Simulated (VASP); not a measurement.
# Al6N5 (a cell with a defect) in VASP: further runs, part 2 of 2

VASP 6.6.1. Earlier steps stand in the parts before.

### Step 3. Single point, PBE

INCAR reads:

```
SYSTEM = Al6N5
PREC     = Accurate       ! precision mode
ENCUT    = 520            ! plane-wave cutoff, eV
EDIFF    = 1E-6           ! SCF threshold, eV
ISMEAR   = 0              ! smearing method
SIGMA    = 0.05           ! smearing width, eV
LREAL    = .FALSE.        ! projectors in reciprocal space
LASPH    = .TRUE.         ! aspherical terms in the spheres
NELM     = 60             ! most SCF steps
ALGO     = Normal         ! electronic algorithm
ISIF     = 2              ! what is computed and relaxed
LWAVE    = .FALSE.        ! write WAVECAR
LCHARG   = .FALSE.        ! write CHGCAR
GGA      = PE             ! functional
NELECT   = 40.0         
NBANDS   = 32             ! bands
```

KPOINTS reads:

```
regular mesh
0
G
  6 6 6
  0 0 0
```

POSCAR reads:

```
Al6N5
1.0
    1.6567491603      2.8695737211     -4.1874629538
    1.6567491603     -2.8695737211     -4.1874629538
   -3.3134983206      0.0000000000     -4.1874629538
Al N
6 5
Direct
    0.7500000000      0.0833333333      0.4166666667
    0.4166666667      0.7500000000      0.0833333333
    0.0833333333      0.4166666667      0.7500000000
    0.9166666667      0.5833333333      0.2500000000
    0.5833333333      0.2500000000      0.9166666667
    0.2500000000      0.9166666667      0.5833333333
    0.5833333333      0.9166666667      0.2500000000
    0.2500000000      0.5833333333      0.9166666667
    0.7500000000      0.4166666667      0.0833333333
    0.6535525063      0.1760632563      0.6985740063
    0.0833333333      0.7500000000      0.4166666667
```

Potentials or basis: VASP PAW PBE potentials, release 64 (Al, N).

The run is started by

```bash
> cat potpaw_PBE.64/Al/POTCAR potpaw_PBE.64/N/POTCAR > POTCAR
> mpirun -np 1 vasp_std > vasp.out
```

OUTCAR:

```text
SYSTEM = Al6N5
   PREC = Accurate
   ENCUT = 520
   EDIFF = 1E-6
   ISMEAR = 0
   LREAL = .FALSE.
   LASPH = .TRUE.
   NELM = 60
   ISIF = 2
   GGA = PE
   NELECT = 40.0

 ion  position               nearest neighbor table
   1  0.750  0.083  0.417-  10 1.59  11 1.91   9 1.91   7 2.09   6 2.84   6 2.84   5 2.84   5 2.84
                             4 2.84   4 2.84   2 3.31   3 3.31   3 3.31   2 3.31   2 3.31   3 3.31
   2  0.417  0.750  0.083-   9 1.91  11 1.91   7 2.09   8 2.09   5 2.84   5 2.84   6 2.84   6 2.84
                             4 2.84   4 2.84   1 3.31   3 3.31   3 3.31   1 3.31   1 3.31   3 3.31
[... 1091 lines left out ...]
 -----------------------------------------------------------------------------
  energy-cutoff  :      520.00
  volume of cell :      119.45
      direct lattice vectors                 reciprocal lattice vectors
     1.656749160  2.869573721 -4.187462954     0.100598612  0.174241908 -0.079602694
     1.656749160 -2.869573721 -4.187462954     0.100598612 -0.174241908 -0.079602694
    -3.313498321  0.000000000 -4.187462954    -0.201197225  0.000000000 -0.079602694

 POSITION                                       TOTAL-FORCE (eV/Angst)
 -----------------------------------------------------------------------------------
     -0.00000      1.91305     -5.23433         4.994489      2.639847      6.818989
      1.65675     -0.95652     -5.23433        -1.009818      1.107190     -0.400027
     -1.65675     -0.95652     -5.23433         0.444332     -1.418049     -2.972477
      1.65675      0.95652     -7.32806         1.117518     -1.239147      0.324647
     -1.65675      0.95652     -7.32806       -29.124296    -16.524232    -38.075420
      0.00000     -1.91305     -7.32806        -0.618576      1.598921      2.886622
      1.65675     -0.95652     -7.32806        -1.634399     -1.165321     -0.434517
     -1.65675     -0.95652     -7.32806         0.041089     -1.196588     -1.052214
      1.65675      0.95652     -5.23433         1.030568      1.192600     -0.146576
     -0.94026      1.37019     -6.39924        24.928465     14.340611     32.317290
     -0.00000     -1.91305     -5.23433        -0.169373      0.664169      0.733683
 -----------------------------------------------------------------------------------
    total drift:                               -0.000528     -0.000077     -0.000812

  FREE ENERGIE OF THE ION-ELECTRON SYSTEM (eV)
  ---------------------------------------------------
  free  energy   TOTEN  =       -85.6059890770 eV

  energy  without entropy=      -85.6032334435  energy(sigma->0) =      -85.60461126
```

It took 5.3 min on 1 thread of Intel Xeon Platinum 8488C (Sapphire Rapids), shared host; peak memory 0.44 GiB.

What came out:

```
Free energy   : -85.6060 eV
Largest force : 50.705 eV/Å
```

Forces in eV/Å, atoms in the order of the input:
```
Al    4.994   2.640   6.819
Al   -1.010   1.107  -0.400
Al    0.444  -1.418  -2.972
Al    1.118  -1.239   0.325
Al  -29.124 -16.524 -38.075
Al   -0.619   1.599   2.887
N    -1.634  -1.165  -0.435
N     0.041  -1.197  -1.052
N     1.031   1.193  -0.147
N    24.928  14.341  32.317
N    -0.169   0.664   0.734
```

Caveat: the cell carries a net charge on a neutralising background, which shifts energy and pressure; the cell differs from its parent crystal (atoms taken out, atom 10 moved 0.500 of the way to it and -0.175 Å across, host rigid); the cell is charged against a uniform background, so pressure and absolute levels hang on convention; atoms lie so close that the PAW spheres overlap strongly, which falsifies energies and pressures.

### Step 4. Single point, PBE

INCAR reads:

```
ALGO     = Normal         # electronic algorithm
EDIFF    = 1E-6           # SCF threshold, eV
ENCUT    = 520            # plane-wave cutoff, eV
GGA      = PE             # functional
ISIF     = 2              # what is computed and relaxed
ISMEAR   = 0              # smearing method
LASPH    = T              # aspherical terms in the spheres
LCHARG   = F              # write CHGCAR
LREAL    = F              # projectors in reciprocal space
LWAVE    = F              # write WAVECAR
NBANDS   = 32             # bands
NELECT   = 40.0         
NELM     = 100            # most SCF steps
PREC     = Accurate       # precision mode
SIGMA    = 0.05           # smearing width, eV
```

KPOINTS reads:

```
k-points
0
Gamma
  6 6 6
```

Changes to POSCAR since step 3:

```diff
@@ -17,3 +17,3 @@
     0.7500000000      0.4166666667      0.0833333333
-    0.6535525063      0.1760632563      0.6985740063
+    0.3773241855      0.1115231022      0.8457220189
     0.0833333333      0.7500000000      0.4166666667
```

The run is started by

```bash
> cat potpaw_PBE.64/Al/POTCAR potpaw_PBE.64/N/POTCAR > POTCAR
> mpirun -np 1 vasp_std > vasp.out
```

Run time: 6 min. Hardware: 1 thread of Intel Xeon Platinum 8488C (Sapphire Rapids), shared host; peak memory 0.44 GiB.

The run converged. Its results:

```yaml
Free_energy: -95.8639 eV
Largest_force: 6.217 eV/Å
```

Forces in eV/Å, atoms in the order of the input:
```
Al  -0.157 -0.122  2.181
Al  -1.510  0.938  0.248
Al  -0.076 -1.752 -2.220
Al   1.724 -0.850  0.054
Al  -1.450 -0.805 -2.652
Al  -0.242  1.700  0.684
N   -1.261  0.149 -1.528
N    0.572 -0.966 -1.391
N   -0.258  0.322 -0.107
N    3.763  1.733  4.635
N   -1.105 -0.348  0.094
```

Levels at points of the mesh, in eV from the Fermi level:
```
           k point  band 16  band 17  band 18  band 19  band 20  band 21  band 22  band 23  band 24  band 25
(0.00, 0.00, 0.00)    -1.78    -1.55    -0.54    -0.39    -0.01     0.50     3.56     4.16     4.85     5.57
(0.50, 0.00, 0.00)    -1.90    -1.26    -1.04    -0.49    -0.07     0.10     2.90     4.12     4.79     6.01
(0.00, 0.50, 0.00)    -2.07    -1.53    -1.11    -0.61    -0.13     0.55     3.02     3.76     4.59     5.88
(0.00, 0.00, 0.50)    -1.96    -1.02    -0.93    -0.34    -0.04     0.10     3.06     3.68     4.46     5.57
(0.50, 0.50, 0.00)    -2.03    -1.67    -1.42    -0.67    -0.31    -0.19     3.44     3.79     4.83     5.55
(0.50, 0.00, 0.50)    -1.84    -1.55    -1.25    -0.59    -0.28     0.13     3.52     4.03     4.52     5.80
(0.00, 0.50, 0.50)    -1.88    -1.65    -1.30    -0.63    -0.18     0.28     3.48     3.81     4.00     5.67
(0.50, 0.50, 0.50)    -1.78    -1.71    -1.51    -1.35    -1.18     0.86     3.25     3.64     4.02     6.38
```

Caveat: the cell carries a net charge on a neutralising background, which shifts energy and pressure; the cell differs from its parent crystal (atoms taken out, atom 10 moved 0.000 of the way to it and -0.525 Å across, host rigid); the cell is charged against a uniform background, so pressure and absolute levels hang on convention.

### Step 5. Single point, PBE

INCAR reads:

```
  PREC = Accurate
  ENCUT = 520
  EDIFF = 1E-7
  ISMEAR = 0
  SIGMA = 0.05
  LREAL = False
  LASPH = True
  NELM = 100
  ALGO = Normal
  ISIF = 2
  LWAVE = False
  LCHARG = False
  GGA = PE
  NELECT = 40.0
  NBANDS = 32
```

KPOINTS reads:

```
Automatic mesh
0
Gamma
  6 6 6
```

Changes to POSCAR since step 4:

```diff
@@ -17,3 +17,3 @@
     0.7500000000      0.4166666667      0.0833333333
-    0.3773241855      0.1115231022      0.8457220189
+    0.5678949875      0.1062068208      0.6445186541
     0.0833333333      0.7500000000      0.4166666667
```

The run is started by

```bash
> cat potpaw_PBE.64/Al/POTCAR potpaw_PBE.64/N/POTCAR > POTCAR
> mpirun -np 1 vasp_std > vasp.out
```

Run time: 3.6 min. Hardware: 1 thread of AMD EPYC 9R45 (Zen 5), shared host; peak memory 0.41 GiB.

It converged, with:

| Quantity | Value |
| --- | --- |
| Free energy | -85.4160 eV |
| Largest force | 59.833 eV/Å |

Forces on the atoms (eV/Å):
```
Al   46.933  27.162  15.547
Al    0.483   0.624  -0.327
Al    0.848   0.022  -3.145
Al    1.987  -1.226  -0.018
Al   -1.313  -0.445  -0.092
Al    0.303   2.521   1.057
N    -0.379  -0.489   0.952
N     0.330  -0.343  -0.694
N     0.928   1.385   0.134
N   -50.269 -29.457 -13.609
N     0.149   0.246   0.194
```

Levels at points of the mesh, in eV from the Fermi level:
```
           k point  band 18  band 19  band 20  band 21  band 22  band 23
(0.00, 0.00, 0.00)    -0.61    -0.39    -0.03     0.22     3.26     4.21
(0.50, 0.00, 0.00)    -0.95    -0.57    -0.39     0.23     2.77     3.65
(0.00, 0.50, 0.00)    -0.84    -0.46    -0.28     0.15     2.93     4.40
(0.00, 0.00, 0.50)    -1.20    -0.82    -0.15     0.18     2.98     4.00
(0.50, 0.50, 0.00)    -1.13    -0.49    -0.17     0.49     2.80     4.21
(0.50, 0.00, 0.50)    -1.41    -0.79    -0.32     0.38     2.74     4.15
(0.00, 0.50, 0.50)    -1.24    -0.80    -0.23     0.05     3.60     3.78
(0.50, 0.50, 0.50)    -1.49    -1.02    -0.87     0.86     3.08     3.77
```

Caveat: the cell carries a net charge on a neutralising background, which shifts energy and pressure; the cell differs from its parent crystal (atoms taken out, atom 10 moved 0.250 of the way to it and +0.350 Å across, host rigid); the cell is charged against a uniform background, so pressure and absolute levels hang on convention; atoms lie so close that the PAW spheres overlap strongly, which falsifies energies and pressures.
